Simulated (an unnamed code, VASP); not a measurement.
**One calculation of WSe, two programs**

```
W Se
1.0
     0.00000    2.79233    2.79233
     2.79233    0.00000    2.79233
     2.79233    2.79233    0.00000
W Se
1 1
Direct
  0.00000 0.00000 0.00000
  0.25000 0.25000 0.25000
```

Alike in both runs: functional PBEsol; k mesh 14 × 14 × 14; occupations gaussian, width 0.1 eV; collinear spin.

The unnamed code relaxed the structure, and its values are those at the end. VASP's run is a single point on that final structure, the one shown.

|  | VASP | unnamed code |
| --- | --- | --- |
| version | VASP 6.6.1 | unnamed code |
| potentials or method | VASP PAW PBE potentials, release 64 (W_sv, Se) | scalar-relativistic, plane waves, PAW |
| plane-wave cutoff (eV) | 520 | 420 |
| valence electrons in the cell | 20 | 30 |

|  | VASP | unnamed code | unnamed code less VASP |
| --- | --- | --- | --- |
| gap on the k mesh at the Fermi level (eV) | none | none | - |
| pressure (GPa) | 0.4 | 0.0 | -0.40 |
| net moment per atom (μB) | 0.00 | 0.00 | 0.000 |

VASP's potentials were made for PBE, not for PBEsol. A gap of «none» marks a metal or a gap that the smearing closes. The functional is the same, so the differences come from potentials, cutoffs and numerics. VASP's potentials hold 20 valence electrons a cell and the unnamed code's 30, so a difference there can come from the potentials and not from the codes. The unnamed code's warnings: seeded moment not kept.

Neither program's run includes spin-orbit coupling.

Time and hardware:

- unnamed code: 94 s of wall time on 1 thread of an Arm Neoverse V1, started by `dft run input.yaml --threads 1 --pin off --max-ram 2560MiB --backend cpu --events-out ev --progress --plain --runs-dir out`.

Each time is that of a single run on a shared host, so it is rough. The unnamed code's time covers its whole relaxation, of 4 steps. The unnamed code was a development build.
